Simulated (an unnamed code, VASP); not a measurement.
Two plane-wave programs on Hf4Te

```
Hf Te
1.0
     4.23139    0.00000    0.00000
    -2.11570    3.66449    0.00000
     0.00000    0.00000    7.56423
Hf Te
4 1
Direct
  0.33333 0.66667 0.50000
  0.66667 0.33333 0.50000
  0.00000 0.00000 0.67433
  0.00000 0.00000 0.32567
  0.00000 0.00000 0.00000
```

Alike in both runs: task relaxation of cell and atoms; functional PBE; k mesh 6 × 6 × 2; occupations gaussian, width 0.1 eV; no spin polarisation.

|  | VASP | unnamed code |
| --- | --- | --- |
| version | VASP 6.6.1 | unnamed code |
| potentials or method | VASP PAW PBE potentials, release 64 (Hf_pv, Te) | scalar-relativistic, plane waves, PAW |
| plane-wave cutoff (eV) | 600 | 420 |
| valence electrons in the cell | 46 | 120 |

The unnamed code gave:

- gap on the k mesh at the Fermi level, each at its own relaxed structure (eV): none
- relaxed volume (Å³/atom): 33.83
- relaxed length of the cell vector where the two differ most in proportion (Å): 8.496

Q: Estimate VASP's values.

A: gap on the k mesh at the Fermi level, each at its own relaxed structure (eV): none; relaxed volume (Å³/atom): 33.76; relaxed length of the cell vector where the two differ most in proportion (Å): 8.487.

A gap of «none» marks a metal or a gap that the smearing closes. VASP's potentials hold 46 valence electrons a cell and the unnamed code's 120, so a difference there can come from the potentials and not from the codes.

The k mesh is coarse, so the values compare programs but aren't converged. Neither program's run includes spin-orbit coupling. Noted on VASP's run: the volume moved by over 15 %.

Time and hardware:

|  | VASP | unnamed code |
| --- | --- | --- |
| wall time | not given | 96 s |
| run on | 1 core | 1 thread |
| processor | Intel Xeon Platinum 8488C (Sapphire Rapids) | Arm Neoverse V2 |
| launch command | `mpirun -np 1 vasp_std > vasp.out` | `dft run input.yaml --threads 1 --pin off --max-ram 2560MiB --backend cpu --events-out ev --progress --plain --runs-dir out` |

Each time is that of a single run on a shared host, so it is rough. The unnamed code's time covers its whole relaxation, of 9 steps. The unnamed code was a development build.
